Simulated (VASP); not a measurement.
Set up this calculation in VASP 6.6.1, as the native input.

```yaml
Task: single point
Functional: LDA
Potentials_or_basis: VASP PAW LDA potentials, release 64 (In_d, P)
Cutoff: 400 eV
k_mesh: 9 × 9 × 1
Occupations: gaussian, width 0.02 eV
Spin: no spin polarisation
Dipole_correction: yes
Further_INCAR_settings: ALGO = Normal; EDIFF = 1e-06; NBANDS = 16; NELMDL = -8
```

The structure of InP lies in POSCAR:

```
InP
1.0
    3.9460000000      0.0000000000      0.0000000000
   -1.9730000000      3.4173362433      0.0000000000
    0.0000000000      0.0000000000     28.0000000000
In P
1 1
Direct
    0.3333333333      0.6666666667      0.5153035714
    0.6666666667      0.3333333333      0.4846964286
```

One way to write it, as run:

INCAR

```
SYSTEM = InP
PREC     = Accurate       ! precision mode
ENCUT    = 400            ! plane-wave cutoff, eV
EDIFF    = 1E-6           ! SCF threshold, eV
ISMEAR   = 0              ! smearing method
SIGMA    = 0.02           ! smearing width, eV
LREAL    = .False.        ! projectors in reciprocal space
LASPH    = .True.         ! aspherical terms in the spheres
NELM     = 120            ! most SCF steps
ALGO     = Normal         ! electronic algorithm
ISIF     = 2              ! what is computed and relaxed
LWAVE    = .False.        ! write WAVECAR
LCHARG   = .False.        ! write CHGCAR
LDIPOL   = .True.       
IDIPOL   = 3            
DIPOL    = 0.5 0.5 0.500
NBANDS   = 16             ! bands
GGA_COMPAT= .False.      
NELMDL   = -8
```

KPOINTS

```
Automatic mesh
0
Gamma
  9 9 1
  0 0 0
```

Potentials or basis: VASP PAW LDA potentials, release 64 (In_d, P).

Run with:

```bash
$ cat potpaw_LDA.64/In_d/POTCAR potpaw_LDA.64/P/POTCAR > POTCAR
$ mpirun -np 1 vasp_std > vasp.out
```

It gave:

- Largest force: 0.663 eV/Å
- Band gap on the k mesh: 0.97 eV (least direct gap 1.27 eV)

Caveat: spin-orbit coupling is left out, which moves the levels of the heavy elements.

It took 2.1 min on 1 thread of Intel Xeon 8481C (shared host), peak memory 0.31 GiB.
